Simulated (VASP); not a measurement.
# Cs2TlIrBr6 (Fm-3m) in VASP: single point with PBE

Aim: the single point of Cs2TlIrBr6 with PBE.

Everything below comes from runs of VASP 6.6.1. Logs are shortened: lines on timing, memory, paths and dates and some standing lists are left out, and cuts for length are marked.

### 1 The cell of the first run

It takes space group Fm-3m (No. 225, cubic). The conventional cell has a = 11.039 Å, b = 11.039 Å, c = 11.039 Å, α = 90.00°, β = 90.00°, γ = 90.00°. Within 3.9 Å of Tl (site symmetry m-3m) lie 6 Br at 2.98 Å. Cs (site symmetry -43m) has 12 Br at 3.91 Å and 4 Tl at 4.78 Å and 4 Ir at 4.78 Å within 5.1 Å. Within 3.4 Å of Br (site symmetry 4mm) lie 1 Ir at 2.54 Å and 1 Tl at 2.98 Å. Ir (site symmetry m-3m) has 6 Br at 2.54 Å within 3.4 Å.

### 2 Single point, PBE

INCAR

```
SYSTEM = Cs2TlIrBr6
ALGO = Normal
EDIFF = 1E-6
ENCUT = 500
GGA = PE
GGA_COMPAT = .FALSE.
ISIF = 2
ISMEAR = 0
LASPH = .TRUE.
LCHARG = .TRUE.
LELF = .TRUE.
LREAL = .FALSE.
LVHAR = .TRUE.
LWAVE = .FALSE.
NBANDS = 52
NELM = 120
PREC = Accurate
SIGMA = 0.0344
```

KPOINTS

```
k-points
0
G
  4 4 4
  0 0 0
```

POSCAR

```
Cs2TlIrBr6
1.0
    0.0000000000      5.5194900000      5.5194900000
    5.5194900000      0.0000000000      5.5194900000
    5.5194900000      5.5194900000      0.0000000000
Tl Cs Br Ir
1 2 6 1
Direct
    0.5000000000      0.5000000000      0.5000000000
    0.2500000000      0.2500000000      0.2500000000
    0.7500000000      0.7500000000      0.7500000000
    0.7700000000      0.2300000000      0.2300000000
    0.2300000000      0.7700000000      0.2300000000
    0.2300000000      0.7700000000      0.7700000000
    0.7700000000      0.2300000000      0.7700000000
    0.2300000000      0.2300000000      0.7700000000
    0.7700000000      0.7700000000      0.2300000000
    0.0000000000      0.0000000000      0.0000000000
```

Potentials or basis: VASP PAW PBE potentials, release 64 (Tl_d, Cs_sv, Br, Ir).

Command:

```sh
$ cat potpaw_PBE.64/Tl_d/POTCAR potpaw_PBE.64/Cs_sv/POTCAR potpaw_PBE.64/Br/POTCAR potpaw_PBE.64/Ir/POTCAR > POTCAR
$ mpirun -np 1 vasp_std > vasp.out
```

OUTCAR:

```text
SYSTEM = Cs2TlIrBr6
   EDIFF = 1E-6
   ENCUT = 500
   GGA = PE
   ISIF = 2
   ISMEAR = 0
   LASPH = .TRUE.
   LREAL = .FALSE.
   NELM = 120
   PREC = Accurate

 ion  position               nearest neighbor table
   1  0.500  0.500  0.500-   4 2.98   5 2.98   6 2.98   7 2.98   8 2.98   9 2.98
   2  0.250  0.250  0.250-
   3  0.750  0.750  0.750-
   4  0.770  0.230  0.230-  10 2.54   1 2.98
   5  0.230  0.770  0.230-  10 2.54   1 2.98
   6  0.230  0.770  0.770-  10 2.54   1 2.98
   7  0.770  0.230  0.770-  10 2.54   1 2.98
   8  0.230  0.230  0.770-  10 2.54   1 2.98
   9  0.770  0.770  0.230-  10 2.54   1 2.98
  10  0.000  0.000  0.000-   4 2.54   5 2.54   6 2.54   7 2.54   8 2.54   9 2.54

  LATTYP: Found a face centered cubic cell.
 ALAT       =    11.0389800000

  Lattice vectors:

 A1 = (   0.0000000000,   5.5194900000,   5.5194900000)
 A2 = (   5.5194900000,   0.0000000000,   5.5194900000)
 A3 = (   5.5194900000,   5.5194900000,   0.0000000000)

Analysis of symmetry for initial positions (statically):
=====================================================================
 Subroutine PRICEL returns:
 Original cell was already a primitive cell.

 Routine SETGRP: Setting up the symmetry group for a
 face centered cubic supercell.

 Subroutine GETGRP returns: Found 48 space group operations
 (whereof 48 operations were pure point group operations)
 out of a pool of 48 trial point group operations.

The static configuration has the point symmetry O_h .

Analysis of symmetry for dynamics (positions and initial velocities):
=====================================================================
 Subroutine PRICEL returns:
 Original cell was already a primitive cell.

 Routine SETGRP: Setting up the symmetry group for a
 face centered cubic supercell.

 Subroutine GETGRP returns: Found 48 space group operations
 (whereof 48 operations were pure point group operations)
 out of a pool of 48 trial point group operations.

The dynamic configuration has the point symmetry O_h .

 Subroutine INISYM returns: Found 48 space group operations
 (whereof 48 operations are pure point group operations),
 and found     1 'primitive' translations

----------------------------------------------------------------------------------------

                                     Primitive cell

  volume of cell :     336.3000

  direct lattice vectors                    reciprocal lattice vectors
     0.000000000  5.519490000  5.519490000    -0.090588080  0.090588080  0.090588080
     5.519490000  0.000000000  5.519490000     0.090588080 -0.090588080  0.090588080
     5.519490000  5.519490000  0.000000000     0.090588080  0.090588080 -0.090588080

  length of vectors
     7.805737615  7.805737615  7.805737615     0.156903157  0.156903157  0.156903157

  position of ions in fractional coordinates (direct lattice)
     0.500000000  0.500000000  0.500000000
     0.250000000  0.250000000  0.250000000
     0.750000000  0.750000000  0.750000000
     0.770000000  0.230000000  0.230000000
     0.230000000  0.770000000  0.230000000
     0.230000000  0.770000000  0.770000000
     0.770000000  0.230000000  0.770000000
     0.230000000  0.230000000  0.770000000
     0.770000000  0.770000000  0.230000000
     0.000000000  0.000000000  0.000000000

  ion indices of the primitive-cell ions
   primitive index   ion index
                 1           1
                 2           2
                 3           3
                 4           4
                 5           5
                 6           6
                 7           7
                 8           8
                 9           9
                10          10

----------------------------------------------------------------------------------------

 KPOINTS: k-points

Automatic generation of k-mesh.
 Grid dimensions read from file:
 generate k-points for:    4    4    4

 Generating k-lattice:

  Cartesian coordinates                     Fractional coordinates (reciprocal lattice)
    -0.022647020  0.022647020  0.022647020     0.250000000  0.000000000  0.000000000
     0.022647020 -0.022647020  0.022647020     0.000000000  0.250000000  0.000000000
     0.022647020  0.022647020 -0.022647020     0.000000000  0.000000000  0.250000000

  Length of vectors
     0.039225789  0.039225789  0.039225789

  Shift w.r.t. Gamma in fractional coordinates (k-lattice)
     0.000000000  0.000000000  0.000000000

 Subroutine IBZKPT returns following result:
 ===========================================

 Found      8 irreducible k-points:

 Following reciprocal coordinates:
            Coordinates               Weight
  0.000000  0.000000  0.000000      1.000000
  0.250000  0.000000  0.000000      8.000000
  0.500000  0.000000  0.000000      4.000000
  0.250000  0.250000  0.000000      6.000000
  0.500000  0.250000  0.000000     24.000000
 -0.250000  0.250000  0.000000     12.000000
  0.500000  0.500000  0.000000      3.000000
 -0.250000  0.500000  0.250000      6.000000
   k-points           NKPTS =      8   k-points in BZ     NKDIM =      8   number of bands    NBANDS=     52
   number of dos      NEDOS =    301   number of ions     NIONS =     10
   total plane-waves  NPLWV = 216000
   dimension x,y,z NGX =    60 NGY =   60 NGZ =   60
   dimension x,y,z NGXF=   120 NGYF=  120 NGZF=  120
   ions per type =               1   2   6   1
   NGX,Y,Z   is equivalent  to a cutoff of  12.78, 12.78, 12.78 a.u.
   NGXF,Y,Z  is equivalent  to a cutoff of  25.56, 25.56, 25.56 a.u.
 SYSTEM =  Cs2TlIrBr6
   PREC   = accura    normal or accurate (medium, high low for compatibility)
   ISTART =      0    job   : 0-new  1-cont  2-samecut
   ICHARG =      2    charge: 1-file 2-atom 10-const
   ISPIN  =      1    spin polarized calculation?
   LNONCOLLINEAR =      F non collinear calculations
   LSORBIT =      F    spin-orbit coupling
   LASPH  =      T    aspherical Exc in radial PAW
   ENCUT  =  500.0 eV  36.75 Ry    6.06 a.u.  14.23 14.23 14.23*2*pi/ulx,y,z
   NELM   =    120;   NELMIN=  2; NELMDL= -5     # of ELM steps
   EDIFF  = 0.1E-05   stopping-criterion for ELM
   LREAL  =      F    real-space projection
   EDIFFG = 0.1E-04   stopping-criterion for IOM
   NSW    =      0    number of steps for IOM
   IBRION =     -1    ionic relax: 0-MD 1-quasi-New 2-CG
   NFREE  =      0    steps in history (QN), initial steepest desc. (CG)
   ISIF   =      2    stress and relaxation
   ISYM   =      2    0-nonsym 1-usesym 2-fastsym
   POTIM  = 0.5000    time-step for ionic-motion
   TEBEG  =    0.0;   TEEND  =   0.0 temperature during run
   PSTRESS=    0.0 pullay stress
   NELECT =      82.0000    total number of electrons
   NUPDOWN=      -1.0000    fix difference up-down
   EMIN   =  10.00;   EMAX   =-10.00  energy-range for DOS
   EFERMI =   0.00;   METHOD = LEGACY
   ISMEAR =     0;   SIGMA  =   0.03  broadening in eV -4-tet -1-fermi 0-gaus
   EFERMI_NEDOS =   21; number of points for ismear=-14 and -15
   IALGO  =     38    algorithm
   IMIX   =      4    mixing-type and parameters
     AMIX     =   0.40;   BMIX     =  1.00
     AMIX_MAG =   1.60;   BMIX_MAG =  1.00
  volume/ion in A,a.u.               =      33.63       226.95
  Fermi-wavevector in a.u.,A,eV,Ry     =   1.022752  1.932722 14.231999  1.046022
  Thomas-Fermi vector in A             =   2.156449
   LORBIT       =      0    0 simple, 1 ext, 2 COOP (PROOUT), +10 PAW based schemes
   GGA     = PE    functional components
   LHFCALC =     F    Hartree Fock is set to
   AEXX    =    0.0000 exact exchange contribution
   IVDW    =     0    specifies the selected vdW correction
   LEPSILON=     F    determine dielectric tensor
   LRPA    =     F    only Hartree local field effects (RPA)
 non-spin polarized calculation
 Gauss-broadening in eV      SIGMA  =   0.03
  energy-cutoff  :      500.00
  volume of cell :      336.30
 maximum number of plane-waves:      8609
 NGX is ok and might be reduce to    60

 number of electron      82.0000001 magnetization

 Free energy of the ion-electron system (eV)
  ---------------------------------------------------
  ext. energy  EPLUGINS =         0.00000000
  ---------------------------------------------------
  free energy    TOTEN  =       -32.58858516 eV

  energy without entropy =      -32.58858516  energy(sigma->0) =      -32.58858516

 E-fermi :   1.5564     XC(G=0):  -8.3829

 val. band max:        1.3923495915   @ k =   0.5000   0.5000   0.0000
 cond. band min:       2.6164680909   @ k =  -0.2500   0.2500   0.0000
 fundamental gap:      1.2241184994
 Fermi energy:         1.5563866558

 k-point     1 :       0.0000    0.0000    0.0000
  band No.  band energies     occupation
      1     -19.1772      2.00000
      2     -19.1683      2.00000
      3     -13.3933      2.00000
      4     -12.8214      2.00000
      5     -12.8214      2.00000
      6     -12.8214      2.00000
[... 44 lines left out ...]
     51       7.2593      0.00000
     52       7.2593      0.00000

 k-point     2 :       0.2500    0.0000    0.0000
  band No.  band energies     occupation
      1     -19.1756      2.00000
      2     -19.1693      2.00000
      3     -13.3534      2.00000
      4     -12.8828      2.00000
      5     -12.8256      2.00000
      6     -12.8256      2.00000
[... 44 lines left out ...]
     51       7.3458      0.00000
     52       7.5293      0.00000
[... 273 lines left out ...]
     51       7.5497      0.00000
     52       7.8058      0.00000

 k-point     8 :      -0.2500    0.5000    0.2500
  band No.  band energies     occupation
      1     -19.1720      2.00000
      2     -19.1720      2.00000
      3     -13.3015      2.00000
      4     -12.9369      2.00000
      5     -12.8286      2.00000
      6     -12.8286      2.00000
[... 44 lines left out ...]
     51       7.6057      0.00000
     52       7.6557      0.00000

------------------------ aborting loop because EDIFF is reached ----------------------------------------

  FORCE on cell =-STRESS in cart. coord.  units (eV):
  Direction    XX          YY          ZZ          XY          YZ          ZX
  --------------------------------------------------------------------------------------
  -------------------------------------------------------------------------------------
  Total        2.6982300      2.6982300      2.6982300     -0.0000000      0.0000000     -0.0000000
  in kB       12.8547221     12.8547221     12.8547221     -0.0000000      0.0000000     -0.0000000
  external PRESSURE =      12.8547221 kB  Pullay stress =       0.0000000 kB

 VOLUME and BASIS-vectors are now :
 -----------------------------------------------------------------------------
  energy-cutoff  :      500.00
  volume of cell :      336.30
      direct lattice vectors                 reciprocal lattice vectors
     0.000000000  5.519490000  5.519490000    -0.090588080  0.090588080  0.090588080
     5.519490000  0.000000000  5.519490000     0.090588080 -0.090588080  0.090588080
     5.519490000  5.519490000  0.000000000     0.090588080  0.090588080 -0.090588080

 POSITION                                       TOTAL-FORCE (eV/Angst)
 -----------------------------------------------------------------------------------
      5.51949      5.51949      5.51949         0.000000     -0.000000      0.000000
      2.75975      2.75975      2.75975         0.000000     -0.000000      0.000000
      8.27923      8.27923      8.27923        -0.000000     -0.000000     -0.000000
      2.53897      5.51949      5.51949        -0.467114     -0.000000      0.000000
      5.51949      2.53897      5.51949         0.000000     -0.467114      0.000000
      8.50001      5.51949      5.51949         0.467114     -0.000000      0.000000
      5.51949      8.50001      5.51949         0.000000      0.467114      0.000000
      5.51949      5.51949      2.53897         0.000000     -0.000000     -0.467114
      5.51949      5.51949      8.50001         0.000000     -0.000000      0.467114
      0.00000      0.00000      0.00000         0.000000     -0.000000     -0.000000
 -----------------------------------------------------------------------------------
    total drift:                                0.000000     -0.000000      0.000000

  FREE ENERGIE OF THE ION-ELECTRON SYSTEM (eV)
  ---------------------------------------------------
  free  energy   TOTEN  =       -32.5885851577 eV

  energy  without entropy=      -32.5885851577  energy(sigma->0) =      -32.58858516
```

Wall time 3.6 min (1 thread of Intel Xeon (Emerald Rapids), shared host); peak memory 0.58 GiB.

Results:

```yaml
Free_energy: -32.5886 eV
Pressure: 1.3 GPa
Largest_force: 0.467 eV/Å
Band_gap_on_the_k_mesh: 1.22 eV (least direct gap 1.35 eV)
```

Forces on the atoms (eV/Å):
```
Tl   0.000  0.000  0.000
Cs   0.000  0.000  0.000
Cs   0.000  0.000  0.000
Br  -0.467  0.000  0.000
Br   0.000 -0.467  0.000
Br   0.467  0.000  0.000
Br   0.000  0.467  0.000
Br   0.000  0.000 -0.467
Br   0.000  0.000  0.467
Ir   0.000  0.000  0.000
```

Caveat: spin-orbit coupling is left out, which moves the levels of the heavy elements. A k mesh can miss the band edges.
